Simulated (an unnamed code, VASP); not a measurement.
**Sc4Ta in VASP and in the unnamed code**

INCAR

```
SYSTEM = Sc4Ta
ALGO = Normal
EDIFF = 1E-6
EDIFFG = -0.04
ENCUT = 600
GGA = PE
IBRION = 2
ISIF = 3
ISMEAR = 0
LASPH = .TRUE.
LCHARG = .FALSE.
LREAL = .FALSE.
LWAVE = .FALSE.
NELM = 100
NSW = 90
PREC = Accurate
SIGMA = 0.1
```

KPOINTS

```
k-points
0
G
  6 6 4
  0 0 0
```

File POSCAR:

```
Sc4Ta
1.0
    4.7451643800      0.0000000000      0.0000000000
   -2.3725821900      4.1094329000      0.0000000000
    0.0000000000      0.0000000000      5.6933229500
Sc Ta
4 1
Direct
    0.5000000000      0.0000000000      0.0000000000
    0.0000000000      0.5000000000      0.0000000000
    0.5000000000      0.5000000000      0.0000000000
    0.0000000000      0.0000000000      0.0000000000
    0.0000000000      0.0000000000      0.5000000000
```

Input for the unnamed code:

```yaml
crystal:
  lattice:
    - [4.74516438, 0.0, 0.0]
    - [-2.37258219, 4.1094329, 0.0]
    - [0.0, 0.0, 5.69332295]
  atoms:
    - { symbol: Sc, position: [0.5, 0.0, 0.0] }
    - { symbol: Sc, position: [0.0, 0.5, 0.0] }
    - { symbol: Sc, position: [0.5, 0.5, 0.0] }
    - { symbol: Sc, position: [0.0, 0.0, 0.0] }
    - { symbol: Ta, position: [0.0, 0.0, 0.5] }
basis:
  ecutwfc: 420
kpoints:
  mp_grid: { grid: [6, 6, 4] }
hamiltonian:
  xc: pbe
scf:
  occupations: { method: gaussian, width: 0.1 }
  lower_state_search: "off"
output:
  forces: true
  stress: true
  eigenvalues: true
relax:
  adjacent_minimum: "off"
  f_tol: 0.04
  max_steps: 70
  cell: { stress_tol: 0.4 }
```

Alike in both runs: task relaxation of cell and atoms; functional PBE; k mesh 6 × 6 × 4; occupations gaussian, width 0.1 eV; no spin polarisation.

```csv
,VASP,unnamed code
version,VASP 6.6.1,unnamed code
potentials or method,"VASP PAW PBE potentials, release 64 (Sc_sv, Ta_pv), cutoff 600 eV","scalar-relativistic, plane waves, PAW"
valence electrons in the cell,55,57
```

The unnamed code gave:

* gap on the k mesh at the Fermi level, each at its own relaxed structure (eV): none
* relaxed volume (Å³/atom): 30.61
* relaxed length of the cell vector where the two differ most in proportion (Å): 4.764

Q: Which values does VASP return?

A: gap on the k mesh at the Fermi level, each at its own relaxed structure (eV): none; relaxed volume (Å³/atom): 30.66; relaxed length of the cell vector where the two differ most in proportion (Å): 4.777.

A gap of «none» marks a metal or a gap that the smearing closes. VASP's potentials hold 55 valence electrons a cell and the unnamed code's 57, so a difference there can come from the potentials and not from the codes.

Spin-orbit coupling is off throughout. Noted on VASP's run: the volume moved by over 15 %.

Run times:

- unnamed code: 55 s of wall time on 1 thread of an Arm Neoverse V2, started by `dft run input.yaml --threads 1 --pin off --max-ram 2560MiB --backend cpu --events-out ev --progress --plain --runs-dir out`.

Each run was timed once on a shared host, so it is rough. The unnamed code's time covers its whole relaxation, of 11 steps. The unnamed code was a development build. These times show the scale of the cost.
